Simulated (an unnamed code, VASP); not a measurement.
## One calculation of HfB, two programs

The input POSCAR:

```
HfB
1.0
    0.0000000000      2.3100000000      2.3100000000
    2.3100000000      0.0000000000      2.3100000000
    2.3100000000      2.3100000000      0.0000000000
Hf B
1 1
Direct
    0.5000000000      0.5000000000      0.5000000000
    0.0000000000      0.0000000000      0.0000000000
```

The input INCAR.step1:

```
ALGO = Normal
EDIFF = 1E-4
ENCUT = 600
GGA = PE
ISMEAR = -1
LASPH = True
LCHARG = False
LDAU = True
LDAUJ = 0 0
LDAUL = 2 -1
LDAUTYPE = 2
LDAUU = 1 0
LMAXMIX = 4
LREAL = False
LWAVE = True
NELM = 150
PREC = Accurate
SIGMA = 0.05
```

File INCAR.step2:

```
ALGO = Normal
EDIFF = 1E-6
EDIFFG = -0.01
ENCUT = 600
IBRION = 2
ISIF = 3
ISMEAR = -1
ISTART = 1
LASPH = True
LCHARG = False
LDAU = True
LDAUJ = 0 0
LDAUL = 2 -1
LDAUPRINT = 1
LDAUTYPE = 2
LDAUU = 1 0
LMAXMIX = 4
LMIXTAU = True
LREAL = False
LWAVE = False
METAGGA = R2SCAN
NELM = 150
NSW = 60
PREC = Accurate
SIGMA = 0.05
```

The input KPOINTS:

```
k-points
0
Gamma
  10 10 10
```

input.yaml

```yaml
crystal:
  lattice:
    - [0.0, 2.31, 2.31]
    - [2.31, 0.0, 2.31]
    - [2.31, 2.31, 0.0]
  atoms:
    - { symbol: Hf, position: [0.5, 0.5, 0.5] }
    - { symbol: B, position: [0.0, 0.0, 0.0] }
hamiltonian:
  xc: r2scan
  pseudopotentials: { kind: paw }
  hubbard: { sites: [{ species: Hf, l: d, u_eff: 1.0 }] }
kpoints:
  mp_grid: { grid: [10, 10, 10] }
scf:
  occupations: { method: fermi_dirac, width: 0.05 }
output:
  forces: true
  stress: true
  eigenvalues: true
relax:
  f_tol: 0.01
  max_steps: 40
  cell: { stress_tol: 0.05 }
```

Alike in both runs: task relaxation of cell and atoms; functional r2SCAN; k mesh 10 × 10 × 10; occupations fermi-dirac, width 0.05 eV; no spin polarisation; Hubbard terms Hf d U = 1.0 eV.

|  | VASP | unnamed code |
| --- | --- | --- |
| version | VASP 6.6.1 | unnamed code |
| potentials or method | VASP PAW PBE potentials, release 64 (Hf_pv, B) | unnamed-code PAW |
| plane-wave cutoff (eV) | 600 | 500 |
| valence electrons in the cell | 13 | 29 |

VASP gave:

| Item | Value |
| --- | --- |
| gap on the k mesh at the Fermi level, each at its own relaxed structure (eV) | none |
| relaxed volume (Å³/atom) | 14.25 |
| relaxed cell length with the largest relative difference (Å) | 3.429 |

Estimate the unnamed code's values.

gap on the k mesh at the Fermi level, each at its own relaxed structure (eV): none; relaxed volume (Å³/atom): 14.18; relaxed cell length with the largest relative difference (Å): 3.423.

VASP's potentials were made for PBE, not for r2SCAN. The programs project onto different local orbitals, so the same U acts differently, and such runs can settle in different states. A gap of «none» marks a metal or a gap that the smearing closes. VASP's potentials hold 13 valence electrons a cell and the unnamed code's 29, so a difference there can come from the potentials and not from the codes.

Neither program's run includes spin-orbit coupling. Noted on VASP's run: the volume moved by over 15 %. Noted on the unnamed code's run: the volume moved by over 15 %; the plane-wave basis is chosen anew once the cell has moved, so the energies of steps on either side of that aren't comparable.

Cost of the runs:

- unnamed code: 4.3 s of wall time on 2 threads of an AMD EPYC 9R45 (Zen 5), started by `dft run input.yaml --threads 2 --pin off --max-ram 5632MiB --backend cpu --events-out ev --progress --plain --runs-dir out`.

Each run was timed once on a host shared with other jobs, which can slow it. The unnamed code's time covers its whole relaxation, of 5 steps. The unnamed code was a development build.
